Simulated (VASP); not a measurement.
# ZrMo3C (P6/mmm) in VASP: further runs, part 2 of 2

VASP 6.6.1. Earlier steps stand in the parts before.

## (3) Single point, PBE

This run uses another cell than the first one, of 18.38 Å³/atom.

INCAR

```
  PREC = Accurate
  ENCUT = 600
  EDIFF = 1E-6
  ISMEAR = 0
  SIGMA = 0.2
  LREAL = False
  LASPH = True
  NELM = 120
  ALGO = Normal
  ISIF = 2
  LWAVE = False
  LCHARG = False
  GGA = PE
  NBANDS = 37
  GGA_COMPAT = False
```

KPOINTS

```
regular mesh
0
Gamma
  4 4 3
```

POSCAR

```
ZrMo3C
1.0
    4.9396451670      0.0000000031      0.0000000000
   -2.4698225862      4.2778581988      0.0000000000
    0.0000000000      0.0000000000      4.3489076431
Zr Mo C
1 3 1
Direct
    0.0000000000      0.0000000000      0.0000000000
    0.5000000000      0.0000000000      0.5000000000
    0.0000000000      0.5000000000      0.5000000000
    0.5000000000      0.5000000000      0.5000000000
    0.0000000000      0.0000000000      0.5000000000
```

Potentials or basis: VASP PAW PBE potentials, release 64 (Zr_sv, Mo_sv, C).

Started as:

```bash
$ cat potpaw_PBE.64/Zr_sv/POTCAR potpaw_PBE.64/Mo_sv/POTCAR potpaw_PBE.64/C/POTCAR > POTCAR
$ mpirun -np 1 vasp_std > vasp.out
```

OUTCAR:

```text
PREC = Accurate
   ENCUT = 600
   EDIFF = 1E-6
   ISMEAR = 0
   LREAL = False
   LASPH = True
   NELM = 120
   ISIF = 2
   GGA = PE

 ion  position               nearest neighbor table
   1  0.000  0.000  0.000-   5 2.17   5 2.17   2 3.29   2 3.29   2 3.29   2 3.29   4 3.29   4 3.29
                             4 3.29   4 3.29   3 3.29   3 3.29   3 3.29   3 3.29
   2  0.500  0.000  0.500-   5 2.47   5 2.47   3 2.47   3 2.47   4 2.47   4 2.47   1 3.29   1 3.29
                             1 3.29   1 3.29
   3  0.000  0.500  0.500-   4 2.47   4 2.47   2 2.47   2 2.47   5 2.47   5 2.47   1 3.29   1 3.29
                             1 3.29   1 3.29
   4  0.500  0.500  0.500-   3 2.47   3 2.47   5 2.47   5 2.47   2 2.47   2 2.47   1 3.29   1 3.29
                             1 3.29   1 3.29
   5  0.000  0.000  0.500-   1 2.17   1 2.17   2 2.47   2 2.47   4 2.47   4 2.47   3 2.47   3 2.47

  LATTYP: Found a hexagonal cell.
 ALAT       =     4.9396451670
 C/A-ratio  =     0.8804089152

  Lattice vectors:

 A1 = (   4.9396451670,   0.0000000031,   0.0000000000)
 A2 = (  -2.4698225862,   4.2778581988,   0.0000000000)
 A3 = (   0.0000000000,   0.0000000000,   4.3489076431)

[... 163 lines left out ...]

 E-fermi :   8.3208     XC(G=0): -11.4272

 val. band max:        8.2620082443   @ k =   0.2500  -0.0000   0.3333
 cond. band min:       8.3619127926   @ k =   0.2500   0.2500   0.0000
 fundamental gap:      0.0999045483
 Fermi energy:         8.3208105903

 k-point     1 :       0.0000    0.0000    0.0000
  band No.  band energies     occupation
      1     -52.5862      2.00000
      2     -52.0902      2.00000
      3     -52.0902      2.00000
      4     -40.4337      2.00000
      5     -28.0674      2.00000
      6     -27.1567      2.00000
[... 309 lines left out ...]
     36      11.5446      0.00000
     37      11.6695      0.00000

------------------------ aborting loop because EDIFF is reached ----------------------------------------

  FORCE on cell =-STRESS in cart. coord.  units (eV):
  Direction    XX          YY          ZZ          XY          YZ          ZX
  --------------------------------------------------------------------------------------
  -------------------------------------------------------------------------------------
  Total        0.3010750      0.3010750      0.0099655     -0.0000000      0.0000000      0.0000000
  in kB        5.2490776      5.2490776      0.1737430     -0.0000000      0.0000000      0.0000000
  external PRESSURE =       3.5572994 kB  Pullay stress =       0.0000000 kB

 VOLUME and BASIS-vectors are now :
 -----------------------------------------------------------------------------
  energy-cutoff  :      600.00
  volume of cell :       91.90
      direct lattice vectors                 reciprocal lattice vectors
     4.939645167  0.000000003  0.000000000     0.202443691  0.116880920  0.000000000
    -2.469822586  4.277858199  0.000000000    -0.000000000  0.233761839  0.000000000
     0.000000000  0.000000000  4.348907643     0.000000000  0.000000000  0.229942800

 POSITION                                       TOTAL-FORCE (eV/Angst)
 -----------------------------------------------------------------------------------
      0.00000      0.00000      0.00000        -0.000000      0.000000      0.000000
      2.46982      0.00000      2.17445        -0.000000      0.000000      0.000000
     -1.23491      2.13893      2.17445         0.000000      0.000000      0.000000
      1.23491      2.13893      2.17445         0.000000      0.000000      0.000000
      0.00000      0.00000      2.17445        -0.000000      0.000000      0.000000
 -----------------------------------------------------------------------------------
    total drift:                               -0.000000      0.000000     -0.000000

  FREE ENERGIE OF THE ION-ELECTRON SYSTEM (eV)
  ---------------------------------------------------
  free  energy   TOTEN  =       -46.0976011488 eV

  energy  without entropy=      -45.9512391902  energy(sigma->0) =      -46.02442017
```

OSZICAR:

```text
N       E                     dE             d eps       ncg     rms          rms(c)
DAV:   1     0.731714299688E+03    0.73171E+03   -0.37866E+04   592   0.177E+03
DAV:   2    -0.176990126473E+02   -0.74941E+03   -0.73428E+03   653   0.513E+02
DAV:   3    -0.502480872970E+02   -0.32549E+02   -0.31743E+02   918   0.958E+01
DAV:   4    -0.511046171461E+02   -0.85653E+00   -0.85261E+00   848   0.120E+01
DAV:   5    -0.511244194698E+02   -0.19802E-01   -0.19787E-01   759   0.163E+00    0.303E+01
DAV:   6    -0.463916644020E+02    0.47328E+01   -0.26297E+01   699   0.188E+01    0.109E+01
DAV:   7    -0.462146617844E+02    0.17700E+00   -0.28278E+00   820   0.576E+00    0.542E+00
DAV:   8    -0.461601788058E+02    0.54483E-01   -0.13627E+00   710   0.404E+00    0.250E+00
DAV:   9    -0.460984342835E+02    0.61745E-01   -0.22299E-01   714   0.157E+00    0.772E-01
DAV:  10    -0.460975598735E+02    0.87441E-03   -0.16558E-02   784   0.586E-01    0.250E-01
DAV:  11    -0.460975721708E+02   -0.12297E-04   -0.22906E-03   791   0.231E-01    0.907E-02
DAV:  12    -0.460976147424E+02   -0.42572E-04   -0.41290E-04   848   0.907E-02    0.381E-02
DAV:  13    -0.460976024365E+02    0.12306E-04   -0.93259E-05   729   0.345E-02    0.674E-03
DAV:  14    -0.460976013992E+02    0.10374E-05   -0.63609E-06   609   0.916E-03    0.208E-03
DAV:  15    -0.460976011488E+02    0.25036E-06   -0.34709E-07   396   0.330E-03
   1 F= -.46097601E+02 E0= -.46024420E+02  d E =-.146362E+00
```

It took 49 s on 1 thread of Intel Xeon (Emerald Rapids), shared host; peak memory 0.24 GiB.

What came out:

| Property | Result |
| --- | --- |
| Free energy | -46.0976 eV |
| Pressure | 0.4 GPa |
| Band gap on the k mesh | zero (bands 29 and 30 overlap by 0.45 eV) |

Levels at points of the mesh, in eV from the Fermi level:
```tsv
k point	band 27	band 28	band 29	band 30	band 31	band 32
(0.00, 0.00, 0.00)	-0.62	-0.56	-0.56	0.73	2.18	2.18
(0.50, 0.00, 0.00)	-0.93	-0.60	-0.20	0.36	0.47	1.20
```

Caveat: the k points lie up to 0.48 Å⁻¹ apart.

The gap in the log of VASP goes by the Fermi energy; the results here count the filled bands.